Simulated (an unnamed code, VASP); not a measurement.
## One calculation of Rb4Sr, two programs

INCAR

```
  PREC = Accurate
  ENCUT = 520
  EDIFF = 1E-7
  ISMEAR = -1
  SIGMA = 0.1
  LREAL = F
  LASPH = T
  NELM = 80
  ALGO = Normal
  ISIF = 2
  LWAVE = F
  LCHARG = T
  LDIPOL = T
  IDIPOL = 3
  DIPOL = 0.5 0.5 0.500
  LELF = T
  LVHAR = T
  LVACPOTAV = T
  NBANDS = 31
```

The input KPOINTS:

```
regular mesh
0
Gamma
  9 6 1
```

POSCAR

```
Rb4Sr
1.0
    4.6522360635      0.0000000000      0.0000000000
    0.0000000000      7.5970696790      0.0000000000
    0.0000000000      0.0000000000     28.7723000000
Rb Sr
4 1
Direct
    0.2279366484      0.0000000000      0.3487863367
    0.8085966985      0.5000000000      0.4220403115
    0.1914057248      0.5000000000      0.5779594434
    0.7720608554      0.0000000000      0.6512125951
    0.5000000728      0.0000000000      0.5000013134
```

Input for the unnamed code:

```yaml
crystal:
  lattice:
    - [4.6522360635, 0.0, 0.0]
    - [0.0, 7.597069679, 0.0]
    - [0.0, 0.0, 28.7723]
  atoms:
    - { symbol: Rb, position: [0.2279366484, 0.0, 0.3487863367] }
    - { symbol: Rb, position: [0.8085966985, 0.5, 0.4220403115] }
    - { symbol: Sr, position: [0.5000000728, 0.0, 0.5000013134] }
    - { symbol: Rb, position: [0.1914057248, 0.5, 0.5779594434] }
    - { symbol: Rb, position: [0.7720608554, 0.0, 0.6512125951] }
kpoints:
  mp_grid: { grid: [9, 6, 1] }
scf:
  occupations: { method: fermi_dirac, width: 0.1 }
hamiltonian:
  xc: lda
  pseudopotentials: { kind: all_electron, lapw: { basis_error: 0.001 } }
output:
  forces: true
  stress: true
  eigenvalues: true
efield:
  axis: 3
  amplitude: 0
  dipole_correction: true
```

Alike in both runs: task single point; functional LDA; k mesh 9 × 6 × 1; occupations fermi-dirac, width 0.1 eV; no spin polarisation.

|  | VASP | unnamed code |
| --- | --- | --- |
| version | VASP 6.6.1 | unnamed code |
| potentials or method | VASP PAW LDA potentials, release 64 (Rb_sv, Sr_sv), cutoff 520 eV | all-electron LAPW, scalar-relativistic |

|  | VASP | unnamed code | unnamed code less VASP |
| --- | --- | --- | --- |
| rms of the force components (eV/Å) | 0.040 | 0.040 | -0.0001 |

LDA's correlation is that of Perdew and Zunger in VASP and of Perdew and Wang (1992) in the unnamed code. The unnamed code ran all-electron here, and VASP with PAW potentials.

Run times:

|  | unnamed code | VASP |
| --- | --- | --- |
| wall time | 13 s | not given |
| run on | 2 threads | 1 core |
| processor | Intel Xeon 6975P-C (Granite Rapids) | Intel Xeon Platinum 8259CL (Skylake/Cascade Lake) |
| launch command | `dft run input.yaml --threads 2 --pin off --max-ram 4096MiB --backend cpu --events-out ev --progress --plain --runs-dir out` | `mpirun -np 1 vasp_std > vasp.out` |

Each time is that of a single run on a shared host, so it is rough. A time includes anything else that the run computed. The unnamed code was a development build.
